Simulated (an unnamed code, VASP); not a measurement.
## One calculation of Rb, two programs

```
Rb
1.0
    -2.77522    2.77522    2.77522
     2.77522   -2.77522    2.77522
     2.77522    2.77522   -2.77522
Rb
1
Direct
  0.00000 0.00000 0.00000
```

Alike in both runs: task single point; functional PBE; k mesh 16 × 16 × 16; occupations gaussian, width 0.1 eV; no spin polarisation.

|  | VASP | unnamed code |
| --- | --- | --- |
| version | VASP 6.6.1 | unnamed code |
| potentials or method | VASP PAW PBE potentials, release 64 (Rb_sv) | scalar-relativistic, plane waves, PAW |
| plane-wave cutoff (eV) | 520 | 420 |
| valence electrons in the cell | 9 | 9 |

```tsv
	VASP	unnamed code	unnamed code less VASP
gap on the k mesh at the Fermi level (eV)	none	none	-
pressure (GPa)	0.2	0.2	0.00
```

A gap of «none» marks a metal or a gap that the smearing closes.

Run times:

|  | VASP | unnamed code |
| --- | --- | --- |
| wall time | not given | 5.9 s |
| run on | 1 core | 1 thread |
| processor | Intel Xeon 8259CL | Arm Neoverse V2 |
| launch command | `mpirun -np 1 vasp_std > vasp.out` | `dft run input.yaml --threads 1 --pin off --max-ram 3072MiB --backend cpu --events-out ev --progress --plain --runs-dir out` |

Each time is that of a single run on a shared host, so it is rough. A time includes anything else that the run computed. The unnamed code was a development build.
